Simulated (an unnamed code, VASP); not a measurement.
# BP in VASP and in the unnamed code

POSCAR

```
BP
1.0
    0.0085087500      2.2690000000      2.2690000000
    2.2775087500      0.0000000000      2.2775087500
    2.2690000000      2.2690000000      0.0085087500
B P
1 1
Direct
    0.0000000000      0.0000000000      0.0000000000
    0.7500000000      0.7500000000      0.7500000000
```

The input INCAR.step1:

```
ALGO = Normal
EDIFF = 1E-4
ENCUT = 520
GGA = PE
ISMEAR = 0
LASPH = True
LCHARG = False
LREAL = False
LWAVE = True
NBANDS = 11
NELM = 100
PREC = Accurate
SIGMA = 0.05
```

INCAR.step2

```
ALGO = Normal
EDIFF = 1E-6
ENCUT = 520
ISIF = 2
ISMEAR = 0
ISTART = 1
LASPH = True
LCHARG = True
LELF = True
LMIXTAU = True
LREAL = False
LVHAR = True
LWAVE = False
METAGGA = R2SCAN
NBANDS = 11
NELM = 100
PREC = Accurate
SIGMA = 0.05
```

The input KPOINTS:

```
k-points
0
Gamma
  10 10 10
```

Input for the unnamed code:

```yaml
crystal:
  lattice:
    - [0.00850875, 2.269, 2.269]
    - [2.27750875, 0.0, 2.27750875]
    - [2.269, 2.269, 0.00850875]
  atoms:
    - { symbol: B, position: [0.0, 0.0, 0.0] }
    - { symbol: P, position: [0.75, 0.75, 0.75] }
basis:
  ecutwfc: 500
kpoints:
  mp_grid: { grid: [10, 10, 10] }
hamiltonian:
  xc: r2scan
scf:
  occupations: { method: gaussian, width: 0.05 }
output:
  forces: true
  stress: true
  eigenvalues: true
  write_density: true
  write_potential: true
  elf: true
  volumetric_format: npy
```

Change from the starting cell: strain +0.0075 x Voigt [0, 0, 0, 0, 1, 0], atoms carried along.

Alike in both runs: task single point; functional r2SCAN; k mesh 10 × 10 × 10; occupations gaussian, width 0.05 eV; no spin polarisation.

|  | VASP | unnamed code |
| --- | --- | --- |
| version | VASP 6.6.1 | unnamed code |
| potentials or method | VASP PAW PBE potentials, release 64 (B, P), cutoff 520 eV | scalar-relativistic, plane waves, PAW |
| valence electrons in the cell | 8 | 8 |

The unnamed code gave:

* gap on the k mesh at the Fermi level (eV): 1.40
* least direct gap on the mesh (eV): 3.51
* pressure (GPa): -0.2
* traceless stress, the component that is largest in VASP (GPa): -1.60
* rms of the force components (eV/Å): 0.030

What did VASP give for the same quantities?

gap on the k mesh at the Fermi level (eV): 1.43; least direct gap on the mesh (eV): 3.55; pressure (GPa): -0.7; traceless stress, the component that is largest in VASP (GPa): -1.60; rms of the force components (eV/Å): 0.029.

VASP's potentials were made for PBE, not for r2SCAN. Atom by atom the forces differ by 0.001 eV/Å (rms over components).

Run times:

|  | VASP | unnamed code |
| --- | --- | --- |
| wall time | not given | 18 s |
| run on | 1 core | 1 thread |
| processor | Intel Xeon Platinum 8175M (Skylake/Cascade Lake) | Intel Xeon at 2.5 GHz (Skylake/Cascade Lake) |
| launch command | `mpirun -np 1 vasp_std > vasp.out` | `dft run input.yaml --threads 1 --pin off --max-ram 2560MiB --backend cpu --events-out ev --progress --plain --runs-dir out` |

Each time is that of a single run on a host shared with other jobs, which can slow it. A run may also have computed things that aren't shown. The unnamed code was a development build.
